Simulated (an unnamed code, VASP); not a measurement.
## Two plane-wave programs on Se

File INCAR:

```
SYSTEM = Se
PREC = Accurate ; ENCUT = 520
EDIFF = 1E-6 ; ISMEAR = 0
SIGMA = 0.05 ; LREAL = .FALSE.
LASPH = .TRUE. ; NELM = 100
ALGO = Normal ; ISIF = 2
LWAVE = .FALSE. ; LCHARG = .FALSE.
GGA = PE ; NBANDS = 9
```

File KPOINTS:

```
Automatic mesh
0
G
  18 18 18
  0 0 0
```

The input POSCAR:

```
Se
1.0
   -1.6477723953      1.6477723953      1.6477723953
    1.6477723953     -1.6477723953      1.6477723953
    1.6477723953      1.6477723953     -1.6477723953
Se
1
Direct
    0.0000000000      0.0000000000      0.0000000000
```

Input for the unnamed code:

```yaml
crystal:
  lattice:
    - [-1.6477723953, 1.6477723953, 1.6477723953]
    - [1.6477723953, -1.6477723953, 1.6477723953]
    - [1.6477723953, 1.6477723953, -1.6477723953]
  atoms:
    - { symbol: Se, position: [0.0, 0.0, 0.0] }
basis:
  ecutwfc: 420
  ecutrho_ratio: 4
kpoints:
  mp_grid: { grid: [18, 18, 18] }
hamiltonian:
  xc: pbe
scf:
  occupations: { method: gaussian, width: 0.05 }
output:
  forces: true
  stress: true
  eigenvalues: true
```

Alike in both runs: task single point; functional PBE; k mesh 18 × 18 × 18; occupations gaussian, width 0.05 eV; no spin polarisation.

|  | VASP | unnamed code |
| --- | --- | --- |
| version | VASP 6.6.1 | unnamed code |
| potentials or method | VASP PAW PBE potentials, release 64 (Se) | scalar-relativistic, plane waves, PAW |
| plane-wave cutoff (eV) | 520 | 420 |
| valence electrons in the cell | 6 | 16 |

|  | VASP | unnamed code | unnamed code less VASP |
| --- | --- | --- | --- |
| gap on the k mesh at the Fermi level (eV) | none | none | - |
| pressure (GPa) | 12.6 | 12.5 | -0.04 |

A gap of «none» marks a metal or a gap that the smearing closes. VASP's potentials hold 6 valence electrons a cell and the unnamed code's 16, so a difference there can come from the potentials and not from the codes.

Time and hardware:

|  | unnamed code | VASP |
| --- | --- | --- |
| wall time | 2.3 s | not given |
| run on | 1 thread | 1 core |
| processor | Arm Neoverse V1 | Intel Xeon Platinum 8488C (Sapphire Rapids) |
| launch command | `dft run input.yaml --threads 1 --pin off --max-ram 2560MiB --backend cpu --events-out ev --progress --plain --runs-dir out` | `mpirun -np 1 vasp_std > vasp.out` |

Each time is that of a single run on a host shared with other jobs, which can slow it. A time includes anything else that the run computed. The unnamed code was a development build.
